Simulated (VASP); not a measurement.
# HfS2 in VASP: single point with PBE+D4

Aim: the single point of HfS2 with PBE+D4.

Everything below comes from runs of VASP 6.6.1. Logs are shortened: lines on timing, memory, paths and dates and some standing lists are left out, and cuts for length are marked.

**1. The cell of the first run**

The cell holds a slab with vacuum, 3 atoms: a = 3.643 Å, b = 3.643 Å, c = 24.040 Å, α = 90.00°, β = 90.00°, γ = 120.00°.

**2. Single point, PBE+D4**

Input file INCAR:

```
ALGO = Normal ; DIPOL = 0.5 0.5 0.636
EDIFF = 1E-6 ; ENCUT = 400
GGA = PE ; GGA_COMPAT = False
IDIPOL = 3 ; ISIF = 2
ISMEAR = 0 ; IVDW = 13
LASPH = True ; LCHARG = False
LDIPOL = True ; LREAL = False
LWAVE = False ; NBANDS = 18
NELM = 120 ; NELMDL = -8
PREC = Accurate ; SIGMA = 0.04
```

Input file KPOINTS:

```
k-points
0
Gamma
  12 12 1
```

Input file POSCAR:

```
HfS2
1.0
    3.6429136821      0.0000000000      0.0000000000
   -1.8214568411      3.1548557925      0.0000000000
    0.0000000000      0.0000000000     24.0400000000
S Hf
2 1
Direct
    0.6666666667      0.3333333333      0.5757558558
    0.3333333333      0.6666666667      0.6957491284
    0.0000000000      0.0000000000      0.6357384331
```

Potentials or basis: VASP PAW PBE potentials, release 64 (S, Hf_pv).

Run with:

```
$ cat potpaw_PBE.64/S/POTCAR potpaw_PBE.64/Hf_pv/POTCAR > POTCAR
$ mpirun -np 1 vasp_std > vasp.out
```

OUTCAR:

```text
EDIFF = 1E-6
   ENCUT = 400
   GGA = PE
   ISIF = 2
   ISMEAR = 0
   IVDW = 13
   LASPH = True
   LREAL = False
   NELM = 120
   NELMDL = -8
   PREC = Accurate

 ion  position               nearest neighbor table
   1  0.667  0.333  0.576-   3 2.55   3 2.55   3 2.55
   2  0.333  0.667  0.696-   3 2.55   3 2.55   3 2.55
   3  0.000  0.000  0.636-   1 2.55   1 2.55   1 2.55   2 2.55   2 2.55   2 2.55

  LATTYP: Found a hexagonal cell.
 ALAT       =     3.6429136821
 C/A-ratio  =     6.5991132642

  Lattice vectors:

 A1 = (   3.6429136821,   0.0000000000,   0.0000000000)
 A2 = (  -1.8214568411,   3.1548557925,   0.0000000000)
 A3 = (   0.0000000000,   0.0000000000,  24.0400000000)

Analysis of symmetry for initial positions (statically):
=====================================================================
 Subroutine PRICEL returns:
 Original cell was already a primitive cell.

 Routine SETGRP: Setting up the symmetry group for a
 hexagonal supercell.

 Subroutine GETGRP returns: Found  6 space group operations
 (whereof  6 operations were pure point group operations)
 out of a pool of 24 trial point group operations.

The static configuration has the point symmetry C_3v.

Analysis of symmetry for dynamics (positions and initial velocities):
=====================================================================
 Subroutine PRICEL returns:
 Original cell was already a primitive cell.

 Routine SETGRP: Setting up the symmetry group for a
 hexagonal supercell.

 Subroutine GETGRP returns: Found  6 space group operations
 (whereof  6 operations were pure point group operations)
 out of a pool of 24 trial point group operations.

The dynamic configuration has the point symmetry C_3v.

 Subroutine INISYM returns: Found  6 space group operations
 (whereof  6 operations are pure point group operations),
 and found     1 'primitive' translations

----------------------------------------------------------------------------------------

                                     Primitive cell

  volume of cell :     276.2885

  direct lattice vectors                    reciprocal lattice vectors
     3.642913682  0.000000000  0.000000000     0.274505543  0.158485849  0.000000000
    -1.821456841  3.154855792  0.000000000     0.000000000  0.316971699  0.000000000
     0.000000000  0.000000000 24.040000000     0.000000000  0.000000000  0.041597338

  length of vectors
     3.642913682  3.642913682 24.040000000     0.316971699  0.316971699  0.041597338

  position of ions in fractional coordinates (direct lattice)
     0.666666667  0.333333333  0.575755856
     0.333333333  0.666666667  0.695749128
     0.000000000  0.000000000  0.635738433

  ion indices of the primitive-cell ions
   primitive index   ion index
                 1           1
                 2           2
                 3           3

----------------------------------------------------------------------------------------

 KPOINTS: k-points

Automatic generation of k-mesh.
 Grid dimensions read from file:
 generate k-points for:   12   12    1

 Generating k-lattice:

  Cartesian coordinates                     Fractional coordinates (reciprocal lattice)
     0.022875462  0.013207154  0.000000000     0.083333333 -0.000000000  0.000000000
     0.000000000  0.026414308  0.000000000     0.000000000  0.083333333  0.000000000
     0.000000000  0.000000000  0.041597338     0.000000000  0.000000000  1.000000000

  Length of vectors
     0.026414308  0.026414308  0.041597338

  Shift w.r.t. Gamma in fractional coordinates (k-lattice)
     0.000000000  0.000000000  0.000000000

 Subroutine IBZKPT returns following result:
 ===========================================

 Found     19 irreducible k-points:

 Following reciprocal coordinates:
            Coordinates               Weight
  0.000000  0.000000  0.000000      1.000000
  0.083333  0.000000  0.000000      6.000000
  0.166667  0.000000  0.000000      6.000000
  0.250000  0.000000  0.000000      6.000000
  0.333333 -0.000000  0.000000      6.000000
  0.416667  0.000000  0.000000      6.000000
[... 11 lines left out ...]
  0.333333  0.250000  0.000000     12.000000
  0.333333  0.333333  0.000000      2.000000
   k-points           NKPTS =     19   k-points in BZ     NKDIM =     19   number of bands    NBANDS=     18
   number of dos      NEDOS =    301   number of ions     NIONS =      3
   total plane-waves  NPLWV =  92160
   dimension x,y,z NGX =    24 NGY =   24 NGZ =  160
   dimension x,y,z NGXF=    48 NGYF=   48 NGZF=  320
   ions per type =               2   1
   NGX,Y,Z   is equivalent  to a cutoff of  10.95, 10.95, 11.06 a.u.
   NGXF,Y,Z  is equivalent  to a cutoff of  21.91, 21.91, 22.13 a.u.
 SYSTEM =  unknown system
   PREC   = accura    normal or accurate (medium, high low for compatibility)
   ISTART =      0    job   : 0-new  1-cont  2-samecut
   ICHARG =      2    charge: 1-file 2-atom 10-const
   ISPIN  =      1    spin polarized calculation?
   LNONCOLLINEAR =      F non collinear calculations
   LSORBIT =      F    spin-orbit coupling
   LASPH  =      T    aspherical Exc in radial PAW
   ENCUT  =  400.0 eV  29.40 Ry    5.42 a.u.   5.94  5.94 39.20*2*pi/ulx,y,z
   NELM   =    120;   NELMIN=  2; NELMDL= -8     # of ELM steps
   EDIFF  = 0.1E-05   stopping-criterion for ELM
   LREAL  =      F    real-space projection
   EDIFFG = 0.1E-04   stopping-criterion for IOM
   NSW    =      0    number of steps for IOM
   IBRION =     -1    ionic relax: 0-MD 1-quasi-New 2-CG
   NFREE  =      0    steps in history (QN), initial steepest desc. (CG)
   ISIF   =      2    stress and relaxation
   ISYM   =      2    0-nonsym 1-usesym 2-fastsym
   POTIM  = 0.5000    time-step for ionic-motion
   TEBEG  =    0.0;   TEEND  =   0.0 temperature during run
   PSTRESS=    0.0 pullay stress
   NELECT =      22.0000    total number of electrons
   NUPDOWN=      -1.0000    fix difference up-down
   EMIN   =  10.00;   EMAX   =-10.00  energy-range for DOS
   EFERMI =   0.00;   METHOD = LEGACY
   ISMEAR =     0;   SIGMA  =   0.04  broadening in eV -4-tet -1-fermi 0-gaus
   EFERMI_NEDOS =   21; number of points for ismear=-14 and -15
   IALGO  =     38    algorithm
   IMIX   =      4    mixing-type and parameters
     AMIX     =   0.40;   BMIX     =  1.00
     AMIX_MAG =   1.60;   BMIX_MAG =  1.00
  volume/ion in A,a.u.               =      92.10       621.50
  Fermi-wavevector in a.u.,A,eV,Ry     =   0.704306  1.330946  6.749130  0.496047
  Thomas-Fermi vector in A             =   1.789512
   LORBIT       =      0    0 simple, 1 ext, 2 COOP (PROOUT), +10 PAW based schemes
   GGA     = PE    functional components
   LHFCALC =     F    Hartree Fock is set to
   AEXX    =    0.0000 exact exchange contribution
   IVDW    =    13    specifies the selected vdW correction
   LEPSILON=     F    determine dielectric tensor
   LRPA    =     F    only Hartree local field effects (RPA)
 non-spin polarized calculation
 Gauss-broadening in eV      SIGMA  =   0.04
  energy-cutoff  :      400.00
  volume of cell :      276.29
 maximum number of plane-waves:      5070
 NGX is ok and might be reduce to    24
   NGX = 11   NGY = 11   NGZ = 79

 dipolmoment           0.000000      0.000000     -0.000001 electrons x Angstroem

 number of electron      22.0000004 magnetization

 dipolmoment           0.000000      0.000000      0.000142 electrons x Angstroem

 Free energy of the ion-electron system (eV)
  ---------------------------------------------------
  ext. energy  EPLUGINS =         0.00000000
  ---------------------------------------------------
  free energy    TOTEN  =       -22.92266992 eV

  energy without entropy =      -22.92266992  energy(sigma->0) =      -22.92266992

 E-fermi :  -3.8884     XC(G=0):  -2.7536

 val. band max:       -4.0833640007   @ k =   0.0000   0.0000   0.0000
 cond. band min:      -2.7683421405   @ k =   0.5000   0.0000   0.0000
 fundamental gap:      1.3150218602
 Fermi energy:        -3.8884365777

 k-point     1 :       0.0000    0.0000    0.0000
  band No.  band energies     occupation
      1     -34.7383      2.00000
      2     -34.6274      2.00000
      3     -34.6274      2.00000
      4     -16.8611      2.00000
      5     -15.4677      2.00000
      6      -8.0939      2.00000
[... 10 lines left out ...]
     17       1.6761      0.00000
     18       1.9192      0.00000

 k-point     2 :       0.0833    0.0000    0.0000
  band No.  band energies     occupation
      1     -34.7359      2.00000
      2     -34.6400      2.00000
      3     -34.6302      2.00000
      4     -16.7819      2.00000
      5     -15.4736      2.00000
      6      -8.0070      2.00000
[... 10 lines left out ...]
     17       1.6295      0.00000
     18       2.0879      0.00000

 k-point     3 :       0.1667    0.0000    0.0000
  band No.  band energies     occupation
      1     -34.7294      2.00000
      2     -34.6741      2.00000
      3     -34.6380      2.00000
      4     -16.5591      2.00000
      5     -15.4888      2.00000
      6      -7.7755      2.00000
[... 10 lines left out ...]
     17       2.0738      0.00000
     18       2.4879      0.00000

 k-point     4 :       0.2500    0.0000    0.0000
  band No.  band energies     occupation
      1     -34.7234      2.00000
      2     -34.7172      2.00000
      3     -34.6484      2.00000
      4     -16.2410      2.00000
      5     -15.5023      2.00000
      6      -7.6416      2.00000
[... 270 lines left out ...]
      4     -15.5370      2.00000
      5     -15.5032      2.00000
      6      -8.0033      2.00000
[... 10 lines left out ...]
     17       3.8137      0.00000
     18       3.9939      0.00000

 k-point    18 :       0.3333    0.2500    0.0000
  band No.  band energies     occupation
      1     -34.7774      2.00000
      2     -34.7243      2.00000
      3     -34.6990      2.00000
      4     -15.5085      2.00000
      5     -15.3861      2.00000
      6      -8.0827      2.00000
[... 10 lines left out ...]
     17       3.7970      0.00000
     18       4.2291      0.00000

 k-point    19 :       0.3333    0.3333    0.0000
  band No.  band energies     occupation
      1     -34.7546      2.00000
      2     -34.7546      2.00000
      3     -34.6979      2.00000
      4     -15.4227      2.00000
      5     -15.4202      2.00000
      6      -7.7768      2.00000
[... 10 lines left out ...]
     17       3.9040      0.00000
     18       5.0656      0.00000

------------------------ aborting loop because EDIFF is reached ----------------------------------------

 vacuum level on the upper side and lower side of the slab       (xc-potential included)        -0.014        -0.014

  DFT-D4 for vdW energy calculation

  Edisp (eV):   -0.58255

  FORCE on cell =-STRESS in cart. coord.  units (eV):
  Direction    XX          YY          ZZ          XY          YZ          ZX
  --------------------------------------------------------------------------------------
  -------------------------------------------------------------------------------------
  Total      -0.59754    -0.59754    -0.19031     0.00000     0.00000     0.00000
  in kB      -3.46509    -3.46509    -1.10362     0.00000     0.00000     0.00000
  external pressure =       -2.68 kB  Pullay stress =        0.00 kB

 VOLUME and BASIS-vectors are now :
 -----------------------------------------------------------------------------
  energy-cutoff  :      400.00
  volume of cell :      276.29
      direct lattice vectors                 reciprocal lattice vectors
     3.642913682  0.000000000  0.000000000     0.274505543  0.158485849  0.000000000
    -1.821456841  3.154855792  0.000000000     0.000000000  0.316971699  0.000000000
     0.000000000  0.000000000 24.040000000     0.000000000  0.000000000  0.041597338

 POSITION                                       TOTAL-FORCE (eV/Angst)
 -----------------------------------------------------------------------------------
      1.82146      1.05162     13.84117        -0.000000      0.000000      0.056332
     -0.00000      2.10324     16.72581         0.000000     -0.000000     -0.062304
      0.00000      0.00000     15.28315         0.000000      0.000000      0.005972
 -----------------------------------------------------------------------------------
    total drift:                                0.000000      0.000000      0.000076

  FREE ENERGIE OF THE ION-ELECTRON SYSTEM (eV)
  ---------------------------------------------------
  free  energy   TOTEN  =       -23.5052149479 eV

  energy  without entropy=      -23.5052149479  energy(sigma->0) =      -23.50521495

 vacuum level on the upper side and lower side of the slab         2.238         2.237
```

Wall time 1.9 min (1 thread of Intel Xeon 8259CL, shared host); peak memory 0.29 GiB.

Results:

| Item | Value |
| --- | --- |
| Free energy | -23.5052 eV |
| Largest force | 0.062 eV/Å |
| Band gap on the k mesh | 1.32 eV (least direct gap 2.09 eV) |
| Dispersion energy per atom | -0.194 eV |

Forces in eV/Å, atoms in the order of the input:
```
S    0.000  0.000  0.056
S    0.000  0.000 -0.062
Hf   0.000  0.000  0.006
```

Levels at points of the mesh, in eV from the valence-band top:
| k point | band 8 | band 9 | band 10 | band 11 | band 12 | band 13 | band 14 | band 15 |
| --- | --- | --- | --- | --- | --- | --- | --- | --- |
| (0.00, 0.00, 0.00) | -2.60 | -0.84 | 0.00 | 0.00 | 2.09 | 2.09 | 2.84 | 5.35 |
| (0.50, 0.00, 0.00) | -2.37 | -2.24 | -1.25 | -1.04 | 1.32 | 4.12 | 4.17 | 6.28 |

Caveat: spin-orbit coupling is left out, which moves the levels of the heavy elements.
